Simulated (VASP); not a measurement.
Wanted: the native input for a VASP 6.6.1 run.

```yaml
Task: single point
Functional: LDA
Potentials_or_basis: VASP PAW LDA potentials, release 64 (Ga_d, Sb)
Cutoff: 520 eV
k_mesh: 16 × 16 × 16
Occupations: gaussian, width 0.15 eV
Spin: no spin polarisation
Dipole_correction: no
Further_INCAR_settings: ALGO = Normal; EDIFF = 1e-06; NBANDS = 16
```

The structure of GaSb lies in POSCAR:

```
GaSb
1.0
   -1.6625920986      2.7435673580      2.3835103098
    1.6625920986     -2.7435673580      2.3835103098
    1.6625920986      2.7435673580     -2.3835103098
Ga Sb
1 1
Direct
    0.0000000000      0.0000000000      0.0000000000
    0.5000000000      0.5000000000      0.0000000000
```

This cell differs from its parent crystal: strain +e along x and -e along y -0.0200, strain +e along z and -e/2 along x and y -0.1500.

The input as run:

INCAR

```
SYSTEM = GaSb
PREC = Accurate ; ENCUT = 520
EDIFF = 1E-6 ; ISMEAR = 0
SIGMA = 0.15 ; LREAL = .FALSE.
LASPH = .TRUE. ; NELM = 100
ALGO = Normal ; ISIF = 2
LWAVE = .FALSE. ; LCHARG = .FALSE.
NBANDS = 16
```

KPOINTS

```
Automatic mesh
0
G
  16 16 16
  0 0 0
```

Potentials or basis: VASP PAW LDA potentials, release 64 (Ga_d, Sb).

Command:

```sh
$ cat potpaw_LDA.64/Ga_d/POTCAR potpaw_LDA.64/Sb/POTCAR > POTCAR
$ mpirun -np 1 vasp_std > vasp.out
```

Results of the run:

```json
{"Pressure": "11.6 GPa", "Band gap on the k mesh": "zero (bands 9 and 10 overlap by 6.47 eV)"}
```

Caveat: the cell differs from its parent crystal (strain +e along x and -e along y -0.0200, strain +e along z and -e/2 along x and y -0.1500); the stress differs along the axes, from -6 to 47 GPa; spin-orbit coupling is left out, which moves the levels of the heavy elements.

It took 5.9 min on 1 thread of AMD EPYC 7R43 64-Core Processor (Zen 3), on a shared host, peak memory 0.48 GiB.
